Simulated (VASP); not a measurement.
# As (R-3m) in VASP: relaxation of cell and atoms with PBEsol

Aim: the relaxation of cell and atoms of As with PBEsol.

Everything below comes from runs of VASP 6.6.1. Logs are shortened: lines on timing, memory, paths and dates and some standing lists are left out, and cuts for length are marked.

**1. The cell of the first run**

Symmetry: R-3m, No. 166, trigonal system. The conventional cell has a = 3.755 Å, b = 3.755 Å, c = 11.113 Å, α = 90.00°, β = 90.00°, γ = 120.00°. Within 3.3 Å of As (site symmetry 3m) lie 6 As at 2.52 to 3.25 Å.

**2. Relaxation of cell and atoms, PBEsol**

Input file INCAR:

```
SYSTEM = As
  PREC = Accurate
  ENCUT = 600
  EDIFF = 1E-7
  ISMEAR = 0
  SIGMA = 0.1
  LREAL = .False.
  LASPH = .True.
  NELM = 60
  ALGO = Normal
  ISIF = 3
  LWAVE = .False.
  LCHARG = .False.
  GGA = PS
  IBRION = 2
  NSW = 100
  EDIFFG = -0.005
```

Input file KPOINTS:

```
regular mesh
0
Gamma
  15 15 15
  0 0 0
```

Input file POSCAR:

```
As
1.0
    1.8774110887      1.0839237974      3.7043351684
   -1.8774110887      1.0839237974      3.7043351684
    0.0000000000     -2.1678475948      3.7043351684
As
2
Direct
    0.2244335900      0.2244335900      0.2244335900
    0.7755664100      0.7755664100      0.7755664100
```

Potentials or basis: VASP PAW PBE potentials, release 64 (As).

The run is started by

```sh
> cat potpaw_PBE.64/As/POTCAR > POTCAR
> mpirun -np 1 vasp_std > vasp.out
```

OUTCAR:

```text
SYSTEM = As
   PREC = Accurate
   ENCUT = 600
   EDIFF = 1E-7
   ISMEAR = 0
   LREAL = .False.
   LASPH = .True.
   NELM = 60
   ISIF = 3
   GGA = PS
   IBRION = 2
   NSW = 100
   EDIFFG = -0.005

 ion  position               nearest neighbor table
   1  0.224  0.224  0.224-   2 2.52   2 2.52   2 2.52
   2  0.776  0.776  0.776-   1 2.52   1 2.52   1 2.52

  LATTYP: Found a trigonal (rhomboedric) cell.
 ALAT       =     4.2920463924
 COS(alpha) =     0.6173339462

  Lattice vectors:

 A1 = (   1.8774110887,   1.0839237974,   3.7043351684)
 A2 = (  -1.8774110887,   1.0839237974,   3.7043351684)
 A3 = (   0.0000000000,  -2.1678475948,   3.7043351684)

Analysis of symmetry for initial positions (statically):
=====================================================================
 Subroutine PRICEL returns:
 Original cell was already a primitive cell.

 Routine SETGRP: Setting up the symmetry group for a
 trigonal (rhombohedral) supercell.

 Subroutine GETGRP returns: Found 12 space group operations
 (whereof 12 operations were pure point group operations)
 out of a pool of 12 trial point group operations.

The static configuration has the point symmetry D_3d.

Analysis of symmetry for dynamics (positions and initial velocities):
=====================================================================
 Subroutine PRICEL returns:
 Original cell was already a primitive cell.

 Routine SETGRP: Setting up the symmetry group for a
 trigonal (rhombohedral) supercell.

 Subroutine GETGRP returns: Found 12 space group operations
 (whereof 12 operations were pure point group operations)
 out of a pool of 12 trial point group operations.

The dynamic configuration has the point symmetry D_3d.

 Subroutine INISYM returns: Found 12 space group operations
 (whereof 12 operations are pure point group operations),
 and found     1 'primitive' translations

----------------------------------------------------------------------------------------

                                     Primitive cell

  volume of cell :      45.2293

  direct lattice vectors                    reciprocal lattice vectors
     1.877411089  1.083923797  3.704335168     0.266324197  0.153762347  0.089984658
    -1.877411089  1.083923797  3.704335168    -0.266324197  0.153762347  0.089984658
     0.000000000 -2.167847595  3.704335168     0.000000000 -0.307524693  0.089984658

  length of vectors
     4.292046392  4.292046392  4.292046392     0.320419531  0.320419531  0.320419531

  position of ions in fractional coordinates (direct lattice)
     0.224433590  0.224433590  0.224433590
     0.775566410  0.775566410  0.775566410

  ion indices of the primitive-cell ions
   primitive index   ion index
                 1           1
                 2           2

----------------------------------------------------------------------------------------

 KPOINTS: regular mesh

Automatic generation of k-mesh.
 Grid dimensions read from file:
 generate k-points for:   15   15   15

 Generating k-lattice:

  Cartesian coordinates                     Fractional coordinates (reciprocal lattice)
     0.017754946  0.010250823  0.005998977     0.066666667  0.000000000  0.000000000
    -0.017754946  0.010250823  0.005998977     0.000000000  0.066666667  0.000000000
     0.000000000 -0.020501646  0.005998977     0.000000000  0.000000000  0.066666667

  Length of vectors
     0.021361302  0.021361302  0.021361302

  Shift w.r.t. Gamma in fractional coordinates (k-lattice)
     0.000000000  0.000000000  0.000000000

 Subroutine IBZKPT returns following result:
 ===========================================

 Found    344 irreducible k-points:

 Following reciprocal coordinates:
            Coordinates               Weight
  0.000000  0.000000  0.000000      1.000000
  0.066667  0.000000  0.000000      6.000000
  0.133333  0.000000  0.000000      6.000000
  0.200000  0.000000  0.000000      6.000000
  0.266667  0.000000  0.000000      6.000000
  0.333333  0.000000  0.000000      6.000000
[... 16 lines left out ...]
  0.133333  0.133333  0.000000      6.000000
  0.200000  0.133333  0.000000     12.000000
 [... further k-points ...]
   k-points           NKPTS =    344   k-points in BZ     NKDIM =    344   number of bands    NBANDS=      9
   number of dos      NEDOS =    301   number of ions     NIONS =      2
   total plane-waves  NPLWV =  46656
   dimension x,y,z NGX =    36 NGY =   36 NGZ =   36
   dimension x,y,z NGXF=    72 NGYF=   72 NGZF=   72
   ions per type =               2
   NGX,Y,Z   is equivalent  to a cutoff of  13.94, 13.94, 13.94 a.u.
   NGXF,Y,Z  is equivalent  to a cutoff of  27.89, 27.89, 27.89 a.u.
 SYSTEM =  As
   PREC   = accura    normal or accurate (medium, high low for compatibility)
   ISTART =      0    job   : 0-new  1-cont  2-samecut
   ICHARG =      2    charge: 1-file 2-atom 10-const
   ISPIN  =      1    spin polarized calculation?
   LNONCOLLINEAR =      F non collinear calculations
   LSORBIT =      F    spin-orbit coupling
   LASPH  =      T    aspherical Exc in radial PAW
   ENCUT  =  600.0 eV  44.10 Ry    6.64 a.u.   8.57  8.57  8.57*2*pi/ulx,y,z
   NELM   =     60;   NELMIN=  2; NELMDL= -5     # of ELM steps
   EDIFF  = 0.1E-06   stopping-criterion for ELM
   LREAL  =      F    real-space projection
   EDIFFG = -.5E-02   stopping-criterion for IOM
   NSW    =    100    number of steps for IOM
   IBRION =      2    ionic relax: 0-MD 1-quasi-New 2-CG
   NFREE  =      1    steps in history (QN), initial steepest desc. (CG)
   ISIF   =      3    stress and relaxation
   ISYM   =      2    0-nonsym 1-usesym 2-fastsym
   POTIM  = 0.5000    time-step for ionic-motion
   TEBEG  =    0.0;   TEEND  =   0.0 temperature during run
   PSTRESS=    0.0 pullay stress
   NELECT =      10.0000    total number of electrons
   NUPDOWN=      -1.0000    fix difference up-down
   EMIN   =  10.00;   EMAX   =-10.00  energy-range for DOS
   EFERMI =   0.00;   METHOD = LEGACY
   ISMEAR =     0;   SIGMA  =   0.10  broadening in eV -4-tet -1-fermi 0-gaus
   EFERMI_NEDOS =   21; number of points for ismear=-14 and -15
   IALGO  =     38    algorithm
   IMIX   =      4    mixing-type and parameters
     AMIX     =   0.40;   BMIX     =  1.00
     AMIX_MAG =   1.60;   BMIX_MAG =  1.00
  volume/ion in A,a.u.               =      22.61       152.61
  Fermi-wavevector in a.u.,A,eV,Ry     =   0.989923  1.870684 13.333008  0.979948
  Thomas-Fermi vector in A             =   2.121557
   LORBIT       =      0    0 simple, 1 ext, 2 COOP (PROOUT), +10 PAW based schemes
   GGA     = PS    functional components
   LHFCALC =     F    Hartree Fock is set to
   AEXX    =    0.0000 exact exchange contribution
   IVDW    =     0    specifies the selected vdW correction
   LEPSILON=     F    determine dielectric tensor
   LRPA    =     F    only Hartree local field effects (RPA)
 conjugate gradient relaxation of ions
 non-spin polarized calculation
 Gauss-broadening in eV      SIGMA  =   0.10
  energy-cutoff  :      600.00
  volume of cell :       45.23
 maximum number of plane-waves:      1537
   NGX = 17   NGY = 17   NGZ = 17

--------------------------------------- Ionic step        1  -------------------------------------------

 number of electron      10.0000000 magnetization

 Free energy of the ion-electron system (eV)
  ---------------------------------------------------
  ext. energy  EPLUGINS =         0.00000000
  ---------------------------------------------------
  free energy    TOTEN  =       -10.17004122 eV

  energy without entropy =      -10.16832954  energy(sigma->0) =      -10.16918538

------------------------ aborting loop because EDIFF is reached ----------------------------------------

  FORCE on cell =-STRESS in cart. coord.  units (eV):
  Direction    XX          YY          ZZ          XY          YZ          ZX
  --------------------------------------------------------------------------------------
  -------------------------------------------------------------------------------------
  Total       -0.1873510     -0.1873510     -0.4774953      0.0000000      0.0000000      0.0000000
  in kB       -6.6366207     -6.6366207    -16.9145338      0.0000000      0.0000000      0.0000000
  external PRESSURE =     -10.0625917 kB  Pullay stress =       0.0000000 kB
[... 21 lines left out ...]
  energy  without entropy=      -10.1683295450  energy(sigma->0) =      -10.16918538

--------------------------------------- Ionic step        2  -------------------------------------------

 number of electron      10.0000000 magnetization

 E-fermi :   5.1869     XC(G=0):  -9.9702

 val. band max:        5.1804339745   @ k =   0.4667   0.4000   0.4000
 cond. band min:       5.1998786811   @ k =  -0.4667   0.0667   0.0667
 fundamental gap:      0.0194447066
 Fermi energy:         5.1868721586

 k-point     1 :       0.0000    0.0000    0.0000
  band No.  band energies     occupation
      1      -9.8661      2.00000
      2      -1.0236      2.00000
      3       2.3371      2.00000
      4       3.2346      2.00000
      5       3.2346      2.00000
      6       6.5785      0.00000
      7       7.8716      0.00000
      8       7.8716      0.00000
      9      12.1461      0.00000
[... 341 lines left out ...]
  FREE ENERGIE OF THE ION-ELECTRON SYSTEM (eV)
  ---------------------------------------------------
  free  energy   TOTEN  =       -10.1871969285 eV

  energy  without entropy=      -10.1849817900  energy(sigma->0) =      -10.18608936

[... ionic steps 4 to 11 ...]

--------------------------------------- Ionic step       12  -------------------------------------------

 number of electron      10.0000000 magnetization

------------------------ aborting loop because EDIFF is reached ----------------------------------------

  FORCE on cell =-STRESS in cart. coord.  units (eV):
  Direction    XX          YY          ZZ          XY          YZ          ZX
  --------------------------------------------------------------------------------------
  -------------------------------------------------------------------------------------
  Total        0.0474326      0.0474326      0.0418383      0.0000000      0.0000000      0.0000000
  in kB        1.8221519      1.8221519      1.6072420      0.0000000      0.0000000      0.0000000
  external PRESSURE =       1.7505153 kB  Pullay stress =       0.0000000 kB
[... 57 lines left out ...]
  energy  without entropy=      -10.2146980243  energy(sigma->0) =      -10.21499584

--------------------------------------- Ionic step       14  -------------------------------------------

 number of electron      10.0000000 magnetization

 Free energy of the ion-electron system (eV)
  ---------------------------------------------------
  ext. energy  EPLUGINS =         0.00000000
  ---------------------------------------------------
  free energy    TOTEN  =       -10.21531137 eV

  energy without entropy =      -10.21471634  energy(sigma->0) =      -10.21501386

 E-fermi :   5.6042     XC(G=0): -10.2641

 val. band max:        5.5922832034   @ k =   0.4000   0.2667   0.2667
 cond. band min:       5.6168451108   @ k =   0.3333   0.2000   0.2000
 fundamental gap:      0.0245619074
 Fermi energy:         5.6041532607

 k-point     1 :       0.0000    0.0000    0.0000
  band No.  band energies     occupation
      1      -9.5165      2.00000
      2       0.0448      2.00000
      3       3.2449      2.00000
      4       3.5421      2.00000
      5       3.5421      2.00000
      6       7.7280      0.00000
      7       8.7398      0.00000
      8       8.7398      0.00000
      9      12.0356      0.00000
[... 305 lines left out ...]
  FREE ENERGIE OF THE ION-ELECTRON SYSTEM (eV)
  ---------------------------------------------------
  free  energy   TOTEN  =       -10.2153113699 eV

  energy  without entropy=      -10.2147163404  energy(sigma->0) =      -10.21501386

 reached required accuracy - stopping structural energy minimisation
```

Run time: 33 min. Hardware: 1 thread of Intel Xeon 8259CL, shared host; peak memory 0.35 GiB.

Results:

* Free energy: -10.2153 eV
* Relaxed volume: 20.90 Å³/atom
* Relaxed cell: a = 4.011 Å, b = 4.011 Å, c = 4.011 Å, α = 56.36°, β = 56.36°, γ = 56.36°
* Space group after relaxing (to 0.1 Å): R-3m (No. 166)
* Energy gained by relaxing: 22.6 meV/atom
* Ionic steps: 14
* Pressure after relaxing: 0.0 GPa
* Band gap on the k mesh: zero (bands 5 and 6 overlap by 0.13 eV)

The path:
| step | energy change (eV) | largest force (eV/Å) | pressure (GPa) | volume (Å³) |
| --- | --- | --- | --- | --- |
| 1 | 0.0000 | 0.2237 | -1.01 | 45.23 |
| 2 | -0.0100 | 0.2103 | -0.22 | 44.31 |
| 3 | -0.0172 | 0.2145 | 1.28 | 42.77 |
| 4 | -0.0228 | 0.1112 | 0.88 | 42.66 |
| 5 | -0.0320 | 0.1649 | -0.17 | 42.33 |
| 6 | -0.0325 | 0.2312 | -0.42 | 42.24 |
| 7 | -0.0387 | 0.2056 | -0.22 | 41.93 |
| 8 | -0.0431 | 0.1523 | 0.05 | 41.50 |
| 9 | -0.0433 | 0.1370 | 0.13 | 41.39 |
| 10 | -0.0445 | 0.0799 | 0.14 | 41.51 |
| 11 | -0.0452 | 0.0050 | 0.17 | 41.69 |
| 12 | -0.0452 | 0.0120 | 0.18 | 41.71 |
| 13 | -0.0453 | 0.0059 | -0.10 | 41.85 |
| 14 | -0.0453 | 0.0009 | 0.00 | 41.80 |

Final structure:
```yaml
crystal:
  lattice:
    - [1.89425, 1.09365, 3.36262]
    - [-1.89425, 1.09365, 3.36262]
    - [0.00000, -2.18729, 3.36262]
  atoms:
    - { symbol: As, position: [0.23053, 0.23053, 0.23053] }
    - { symbol: As, position: [0.76947, 0.76947, 0.76947] }
```

Caveat: the PAW data sets were made with another functional, which shifts forces and pressure a little.

The gap in the log of VASP goes by the Fermi energy; the results here count the filled bands.